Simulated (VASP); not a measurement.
# Zr (P6_3/mmc) in VASP: notebook

Zr is run at these levels: BLYP; tasks: single point.

All numbers are computed with VASP 6.6.1; they aren't measurements. Logs are shortened: lines on timing, memory, paths and dates and some standing lists are left out, and cuts for length are marked.

### Step 1. The cell of the first run

Symmetry: P6_3/mmc, No. 194, hexagonal system. Conventional cell: a = 3.116 Å, b = 3.116 Å, c = 10.131 Å, α = 90.00°, β = 90.00°, γ = 120.00°. Zr (site symmetry -3m) has 12 Zr at 3.11 to 3.12 Å within 4.1 Å. Zr (site symmetry -6m2) has 12 Zr at 3.11 to 3.12 Å within 4.1 Å.

### Step 2. Single point, BLYP (21.30 Å³/atom)

Input file INCAR:

```
PREC = Accurate
ENCUT = 520
EDIFF = 1E-6
ISMEAR = -1
SIGMA = 0.1
LREAL = F
LASPH = T
NELM = 80
ALGO = Normal
ISIF = 2
LWAVE = F
LCHARG = F
GGA = B5
ALDAX = 1.0
AGGAX = 1.0
AGGAC = 1.0
ALDAC = 0.0
NBANDS = 32
```

Input file KPOINTS:

```
Automatic mesh
0
Gamma
  13 13 4
```

Input file POSCAR:

```
Zr
1.0
    3.1160464956      0.0000000000      0.0000000000
   -1.5580232478      2.6985754246      0.0000000000
    0.0000000000      0.0000000000     10.1311231099
Zr
4
Direct
    0.0000000000      1.0000000000      0.0000000000
    0.0000000000      1.0000000000      0.5000000000
    0.3333333333      0.6666666667      0.2500000000
    0.6666666667      0.3333333333      0.7500000000
```

Potentials or basis: VASP PAW PBE potentials, release 64 (Zr_sv).

Run with:

```
$ cat potpaw_PBE.64/Zr_sv/POTCAR > POTCAR
$ mpirun -np 1 vasp_std > vasp.out
```

OUTCAR:

```text
PREC = Accurate
   ENCUT = 520
   EDIFF = 1E-6
   ISMEAR = -1
   LREAL = F
   LASPH = T
   NELM = 80
   ISIF = 2
   GGA = B5

 ion  position               nearest neighbor table
   1  0.000  0.000  0.000-   3 3.11   4 3.11   4 3.11   3 3.11   4 3.11   3 3.11
   2  0.000  0.000  0.500-   3 3.11   4 3.11   4 3.11   3 3.11   4 3.11   3 3.11
   3  0.333  0.667  0.250-   1 3.11   2 3.11   1 3.11   2 3.11   1 3.11   2 3.11
   4  0.667  0.333  0.750-   1 3.11   2 3.11   1 3.11   2 3.11   1 3.11   2 3.11

  LATTYP: Found a hexagonal cell.
 ALAT       =     3.1160464956
 C/A-ratio  =     3.2512746919

  Lattice vectors:

 A1 = (   3.1160464956,   0.0000000000,   0.0000000000)
 A2 = (  -1.5580232478,   2.6985754246,   0.0000000000)
 A3 = (   0.0000000000,   0.0000000000,  10.1311231099)

Analysis of symmetry for initial positions (statically):
=====================================================================
 Subroutine PRICEL returns:
 Original cell was already a primitive cell.

 Routine SETGRP: Setting up the symmetry group for a
 hexagonal supercell.

 Subroutine GETGRP returns: Found 24 space group operations
 (whereof 12 operations were pure point group operations)
 out of a pool of 24 trial point group operations.

The static configuration has the point symmetry D_3d.
 The point group associated with its full space group is D_6h.

Analysis of symmetry for dynamics (positions and initial velocities):
=====================================================================
 Subroutine PRICEL returns:
 Original cell was already a primitive cell.

 Routine SETGRP: Setting up the symmetry group for a
 hexagonal supercell.

 Subroutine GETGRP returns: Found 24 space group operations
 (whereof 12 operations were pure point group operations)
 out of a pool of 24 trial point group operations.

The dynamic configuration has the point symmetry D_3d.
 The point group associated with its full space group is D_6h.

 Subroutine INISYM returns: Found 24 space group operations
 (whereof 12 operations are pure point group operations),
 and found     1 'primitive' translations

----------------------------------------------------------------------------------------

                                     Primitive cell

  volume of cell :      85.1915

  direct lattice vectors                    reciprocal lattice vectors
     3.116046496  0.000000000  0.000000000     0.320919473  0.185282944  0.000000000
    -1.558023248  2.698575425  0.000000000     0.000000000  0.370565889  0.000000000
     0.000000000  0.000000000 10.131123110     0.000000000  0.000000000  0.098705740

  length of vectors
     3.116046496  3.116046496 10.131123110     0.370565889  0.370565889  0.098705740

  position of ions in fractional coordinates (direct lattice)
     0.000000000  0.000000000  0.000000000
     0.000000000  0.000000000  0.500000000
     0.333333333  0.666666667  0.250000000
     0.666666667  0.333333333  0.750000000

  ion indices of the primitive-cell ions
   primitive index   ion index
                 1           1
                 2           2
                 3           3
                 4           4

----------------------------------------------------------------------------------------

 KPOINTS: Automatic mesh

Automatic generation of k-mesh.
 Grid dimensions read from file:
 generate k-points for:   13   13    4

 Generating k-lattice:

  Cartesian coordinates                     Fractional coordinates (reciprocal lattice)
     0.024686113  0.014252534  0.000000000     0.076923077 -0.000000000  0.000000000
     0.000000000  0.028505068  0.000000000     0.000000000  0.076923077  0.000000000
     0.000000000  0.000000000  0.024676435     0.000000000  0.000000000  0.250000000

  Length of vectors
     0.028505068  0.028505068  0.024676435

  Shift w.r.t. Gamma in fractional coordinates (k-lattice)
     0.000000000  0.000000000  0.000000000

 Subroutine IBZKPT returns following result:
 ===========================================

 Found     63 irreducible k-points:

 Following reciprocal coordinates:
            Coordinates               Weight
  0.000000  0.000000  0.000000      1.000000
  0.076923  0.000000  0.000000      6.000000
  0.153846  0.000000  0.000000      6.000000
  0.230769  0.000000  0.000000      6.000000
  0.307692  0.000000  0.000000      6.000000
  0.384615  0.000000  0.000000      6.000000
[... 16 lines left out ...]
  0.076923  0.000000  0.250000     12.000000
  0.153846  0.000000  0.250000     12.000000
 [... further k-points ...]
   k-points           NKPTS =     63   k-points in BZ     NKDIM =     63   number of bands    NBANDS=     32
   number of dos      NEDOS =    301   number of ions     NIONS =      4
   total plane-waves  NPLWV =  46080
   dimension x,y,z NGX =    24 NGY =   24 NGZ =   80
   dimension x,y,z NGXF=    48 NGYF=   48 NGZF=  160
   ions per type =               4
   NGX,Y,Z   is equivalent  to a cutoff of  12.80, 12.80, 13.13 a.u.
   NGXF,Y,Z  is equivalent  to a cutoff of  25.61, 25.61, 26.26 a.u.
 SYSTEM =  unknown system
   PREC   = accura    normal or accurate (medium, high low for compatibility)
   ISTART =      0    job   : 0-new  1-cont  2-samecut
   ICHARG =      2    charge: 1-file 2-atom 10-const
   ISPIN  =      1    spin polarized calculation?
   LNONCOLLINEAR =      F non collinear calculations
   LSORBIT =      F    spin-orbit coupling
   LASPH  =      T    aspherical Exc in radial PAW
   ENCUT  =  520.0 eV  38.22 Ry    6.18 a.u.   5.79  5.79 18.84*2*pi/ulx,y,z
   NELM   =     80;   NELMIN=  2; NELMDL= -5     # of ELM steps
   EDIFF  = 0.1E-05   stopping-criterion for ELM
   LREAL  =      F    real-space projection
[... 7 lines left out ...]
   TEBEG  =    0.0;   TEEND  =   0.0 temperature during run
   PSTRESS=    0.0 pullay stress
   NELECT =      48.0000    total number of electrons
   NUPDOWN=      -1.0000    fix difference up-down
   EMIN   =  10.00;   EMAX   =-10.00  energy-range for DOS
   EFERMI =   0.00;   METHOD = LEGACY
   ISMEAR =    -1;   SIGMA  =   0.10  broadening in eV -4-tet -1-fermi 0-gaus
   EFERMI_NEDOS =   21; number of points for ismear=-14 and -15
   IALGO  =     38    algorithm
   IMIX   =      4    mixing-type and parameters
     AMIX     =   0.40;   BMIX     =  1.00
     AMIX_MAG =   1.60;   BMIX_MAG =  1.00
  volume/ion in A,a.u.               =      21.30       143.73
  Fermi-wavevector in a.u.,A,eV,Ry     =   1.352145  2.555183 24.875473  1.828296
  Thomas-Fermi vector in A             =   2.479508
   LORBIT       =      0    0 simple, 1 ext, 2 COOP (PROOUT), +10 PAW based schemes
   GGA     = B5    functional components
   LHFCALC =     F    Hartree Fock is set to
   AEXX    =    0.0000 exact exchange contribution
   IVDW    =     0    specifies the selected vdW correction
   LEPSILON=     F    determine dielectric tensor
   LRPA    =     F    only Hartree local field effects (RPA)
 non-spin polarized calculation
  energy-cutoff  :      520.00
  volume of cell :       85.19
 maximum number of plane-waves:      2316
 NGX is ok and might be reduce to    24

 number of electron      47.9999999 magnetization

 Free energy of the ion-electron system (eV)
  ---------------------------------------------------
  ext. energy  EPLUGINS =         0.00000000
  ---------------------------------------------------
  free energy    TOTEN  =       -28.77380162 eV

  energy without entropy =      -28.58015243  energy(sigma->0) =      -28.67697703

 E-fermi :  10.4648     XC(G=0): -10.9070

 val. band max:       10.4643085160   @ k =   0.2308   0.1538   0.0000
 cond. band min:      10.4874719133   @ k =   0.3077   0.3077   0.2500
 fundamental gap:      0.0231633973
 Fermi energy:        10.4648218576

 k-point     1 :       0.0000    0.0000    0.0000
  band No.  band energies     occupation
      1     -38.0771      2.00000
      2     -37.9955      2.00000
      3     -37.9480      2.00000
      4     -37.8639      2.00000
      5     -16.8247      2.00000
      6     -16.2186      2.00000
[... 24 lines left out ...]
     31      11.8974      0.00000
     32      12.1382      0.00000

 k-point     2 :       0.0769    0.0000    0.0000
  band No.  band energies     occupation
      1     -38.0671      2.00000
      2     -37.9879      2.00000
      3     -37.9404      2.00000
      4     -37.8589      2.00000
      5     -16.8010      2.00000
      6     -16.2235      2.00000
[... 24 lines left out ...]
     31      11.9201      0.00000
     32      12.0520      0.00000

 k-point     3 :       0.1538    0.0000    0.0000
  band No.  band energies     occupation
      1     -38.0388      2.00000
      2     -37.9669      2.00000
      3     -37.9194      2.00000
      4     -37.8455      2.00000
      5     -16.7330      2.00000
      6     -16.2500      2.00000
[... 24 lines left out ...]
     31      12.3505      0.00000
     32      12.5014      0.00000

 k-point     4 :       0.2308    0.0000    0.0000
  band No.  band energies     occupation
      1     -37.9974      2.00000
      2     -37.9370      2.00000
      3     -37.8896      2.00000
      4     -37.8278      2.00000
      5     -16.6313      2.00000
      6     -16.3609      2.00000
[... 24 lines left out ...]
     31      12.6247      0.00000
     32      12.7950      0.00000

 k-point     5 :       0.3077    0.0000    0.0000
  band No.  band energies     occupation
      1     -37.9508      2.00000
      2     -37.9050      2.00000
      3     -37.8577      2.00000
      4     -37.8110      2.00000
      5     -16.5510      2.00000
      6     -16.5351      2.00000
[... 584 lines left out ...]
     31      13.8168      0.00000
     32      14.0956      0.00000

 k-point    22 :       0.0000    0.0000    0.2500
  band No.  band energies     occupation
      1     -38.0696      2.00000
      2     -38.0179      2.00000
      3     -37.9252      2.00000
      4     -37.8717      2.00000
      5     -16.7795      2.00000
      6     -16.4513      2.00000
[... 24 lines left out ...]
     31      11.7953      0.00000
     32      11.8559      0.00000

 k-point    23 :       0.0769    0.0000    0.2500
  band No.  band energies     occupation
      1     -38.0598      2.00000
      2     -38.0095      2.00000
      3     -37.9185      2.00000
      4     -37.8666      2.00000
      5     -16.7579      2.00000
      6     -16.4453      2.00000
[... 24 lines left out ...]
     31      11.8199      0.00000
     32      11.9332      0.00000

 k-point    24 :       0.1538    0.0000    0.2500
  band No.  band energies     occupation
      1     -38.0320      2.00000
      2     -37.9860      2.00000
      3     -37.9000      2.00000
      4     -37.8526      2.00000
      5     -16.6967      2.00000
      6     -16.4362      2.00000
[... 24 lines left out ...]
     31      12.1354      0.00000
     32      12.3243      0.00000

 [... further k-points ...]

------------------------ aborting loop because EDIFF is reached ----------------------------------------

  FORCE on cell =-STRESS in cart. coord.  units (eV):
  Direction    XX          YY          ZZ          XY          YZ          ZX
  --------------------------------------------------------------------------------------
  -------------------------------------------------------------------------------------
  Total        7.1454868      7.1454868      7.7419029      0.0000000      0.0000000      0.0000000
  in kB      134.3836154    134.3836154    145.6002830      0.0000000      0.0000000      0.0000000
  external PRESSURE =     138.1225046 kB  Pullay stress =       0.0000000 kB

 VOLUME and BASIS-vectors are now :
 -----------------------------------------------------------------------------
  energy-cutoff  :      520.00
  volume of cell :       85.19
      direct lattice vectors                 reciprocal lattice vectors
     3.116046496  0.000000000  0.000000000     0.320919473  0.185282944  0.000000000
    -1.558023248  2.698575425  0.000000000     0.000000000  0.370565889  0.000000000
     0.000000000  0.000000000 10.131123110     0.000000000  0.000000000  0.098705740

 POSITION                                       TOTAL-FORCE (eV/Angst)
 -----------------------------------------------------------------------------------
      0.00000      0.00000      0.00000         0.000000      0.000000      0.000000
      0.00000      0.00000      5.06556         0.000000      0.000000      0.000000
     -0.00000      1.79905      2.53278         0.000000      0.000000      0.000000
      1.55802      0.89953      7.59834        -0.000000     -0.000000      0.000000
 -----------------------------------------------------------------------------------
    total drift:                               -0.000000      0.000000     -0.000000

  FREE ENERGIE OF THE ION-ELECTRON SYSTEM (eV)
  ---------------------------------------------------
  free  energy   TOTEN  =       -28.7738016222 eV

  energy  without entropy=      -28.5801524316  energy(sigma->0) =      -28.67697703
```

Run time: 2.5 min. Hardware: 1 thread of Oxide Virtual Turin-like, shared host; peak memory 0.25 GiB.

Results:

```
Free energy            : -28.7738 eV
Pressure               : 13.8 GPa
Band gap on the k mesh : zero (bands 24 and 25 overlap by 1.33 eV)
```

Caveat: the cell stands under pressure; the PAW data sets were made with another functional, which shifts forces and pressure a little.

[end of part 1 of 2]

The gap in the log of VASP goes by the Fermi energy; the results here count the filled bands.